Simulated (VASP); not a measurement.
A run of VASP 6.6.1:

File INCAR:

```
SYSTEM = CaSiO3
  PREC = Accurate
  ENCUT = 520
  EDIFF = 1E-8
  ISMEAR = -1
  SIGMA = 0.02
  LREAL = Auto
  LASPH = .TRUE.
  NELM = 100
  ALGO = Fast
  ISIF = 2
  LWAVE = .FALSE.
  LCHARG = .FALSE.
  GGA = PE
  LEFG = .TRUE.
  NBANDS = 117
```

File KPOINTS:

```
Automatic mesh
0
G
  3 3 3
  0 0 0
```

Contents of POSCAR:

```
CaSiO3
1.0
    6.6501000000      0.0000000000      0.0000000000
    1.5945071218      6.5044105066      0.0000000000
    1.0594035342      3.0804726326      8.7093234221
Ca Si O
6 6 18
Direct
    0.7371905082      0.7564740604      0.0002673236
    0.2628094918      0.2435259396      0.9997326764
    0.5742835791      0.9205374400      0.3356093602
    0.4257164209      0.0794625600      0.6643906398
    0.9116910875      0.2678802281      0.3518978208
    0.0883089125      0.7321197719      0.6481021792
    0.4569822310      0.4762637151      0.3016863744
    0.5430177690      0.5237362849      0.6983136256
    0.2287355702      0.7256351842      0.0156070984
    0.7712644298      0.2743648158      0.9843929016
    0.1064652735      0.8365919294      0.2947998375
    0.8935347265      0.1634080706      0.7052001625
    0.5452146221      0.2276185386      0.4045586284
    0.4547853779      0.7723814614      0.5954413716
    0.6402216652      0.6114308721      0.2636582002
    0.3597783348      0.3885691279      0.7363417998
    0.3622908448      0.4918337412      0.1375171750
    0.6377091552      0.5081662588      0.8624828250
    0.1124741156      0.6565000133      0.9043873872
    0.8875258844      0.3434999867      0.0956126128
    0.3724614921      0.9006832075      0.9398954843
    0.6275385079      0.0993167925      0.0601045157
    0.0432457569      0.8081304580      0.1358481904
    0.9567542431      0.1918695420      0.8641518096
    0.9113166452      0.8810617504      0.4079704382
    0.0886833548      0.1189382496      0.5920295618
    0.2332037452      0.0279939847      0.2572916794
    0.7667962548      0.9720060153      0.7427083206
    0.2528628169      0.5936985610      0.3889142758
    0.7471371831      0.4063014390      0.6110857242
```

Potentials or basis: VASP PAW PBE potentials, release 64 (Ca_sv, Si, O).

Command:

```bash
$ cat potpaw_PBE.64/Ca_sv/POTCAR potpaw_PBE.64/Si/POTCAR potpaw_PBE.64/O/POTCAR > POTCAR
$ mpirun -np 1 vasp_std > vasp.out
```

Hardware: 1 thread of Intel(R) Xeon(R) 6975P-C (Granite Rapids), with other jobs on the host.

Problem. Estimate the wall time of this run.

Solution. Wall time 23 min on 1 thread of Intel(R) Xeon(R) 6975P-C (Granite Rapids), with other jobs on the host, peak memory 0.67 GiB. Counts: scf iterations 35, k points 14.
